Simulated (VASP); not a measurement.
**Sn7S16: single point with PBEsol**

System: Sn7S16, a slab with vacuum.

```
CELL_PARAMETERS angstrom
3.65131 0.00000 0.00000
-1.82566 12.52362 0.00000
0.00000 0.00000 25.94316
ATOMIC_POSITIONS crystal
S 0.79690 0.02989 0.30004
S 0.21079 0.42309 0.28256
S 0.33039 0.66099 0.34790
S 0.96837 0.92050 0.35277
S 0.07345 0.19106 0.40533
S 0.72655 0.45494 0.41869
S 0.86466 0.72949 0.46545
S 0.49286 0.99021 0.47758
S 0.63466 0.26483 0.52240
S 0.26285 0.52553 0.53455
S 0.40096 0.80007 0.58133
S 0.05406 0.06394 0.59468
S 0.15914 0.33451 0.64722
S 0.79711 0.59401 0.65210
S 0.91671 0.83193 0.71744
S 0.33060 0.22511 0.69994
Sn 0.75764 0.51648 0.32688
Sn 0.49823 0.05501 0.38347
Sn 0.29701 0.59478 0.44083
Sn 0.06376 0.12751 0.50001
Sn 0.83050 0.66025 0.55918
Sn 0.62929 0.20000 0.61651
Sn 0.36985 0.73851 0.67314
```

```json
{"Program": "VASP 6.6.1", "Task": "single point", "Functional": "PBEsol", "Potentials or basis": "VASP PAW PBE potentials, release 64 (S, Sn_d)", "Cutoff": "400 eV", "k mesh": "7 × 3 × 1", "Occupations": "gaussian, width 0.05 eV", "Spin": "no spin polarisation", "Dipole correction": "yes", "Further INCAR settings": "ALGO = Normal; EDIFF = 1e-06; NBANDS = 114; ISYM = 0; NELMDL = -8"}
```

```json
{
 "Largest force": "0.081 eV/Å",
 "Band gap on the k mesh": "1.00 eV (least direct gap 1.02 eV)"
}
```

Forces in eV/Å, atoms in the order of the input:
```
S    0.029 -0.049  0.058
S    0.001  0.009  0.013
S    0.000  0.006 -0.001
S   -0.029  0.044 -0.051
S    0.003  0.000 -0.003
S    0.000  0.003 -0.005
S    0.000  0.003 -0.001
S    0.005 -0.002 -0.002
S   -0.005  0.001  0.005
S    0.000 -0.003  0.001
S    0.000 -0.003  0.004
S   -0.003  0.001  0.001
S    0.030 -0.044  0.051
S    0.000 -0.007  0.003
S   -0.001 -0.011 -0.012
S   -0.030  0.049 -0.057
Sn  -0.001 -0.023 -0.010
Sn  -0.004  0.008 -0.003
Sn  -0.001 -0.002  0.008
Sn   0.000 -0.001 -0.002
Sn   0.001  0.002 -0.008
Sn   0.004 -0.007  0.004
Sn   0.001  0.024  0.009
```

Levels at points of the mesh, in eV from the valence-band top:
| k point | band 94 | band 95 | band 96 | band 97 | band 98 | band 99 | band 100 | band 101 |
| --- | --- | --- | --- | --- | --- | --- | --- | --- |
| (0.00, 0.00, 0.00) | -0.56 | -0.55 | -0.38 | -0.01 | 1.01 | 1.39 | 1.45 | 1.66 |

Run time: 21 min on 4 MPI ranks on Intel(R) Xeon(R) Platinum 8259CL CPU @ 2.50GHz (Skylake/Cascade Lake), with other jobs on the host, peak memory 1.2 GiB a rank.

Caveat: the PAW data sets were made with another functional, which shifts forces and pressure a little; spin-orbit coupling is left out, which moves the levels of the heavy elements.
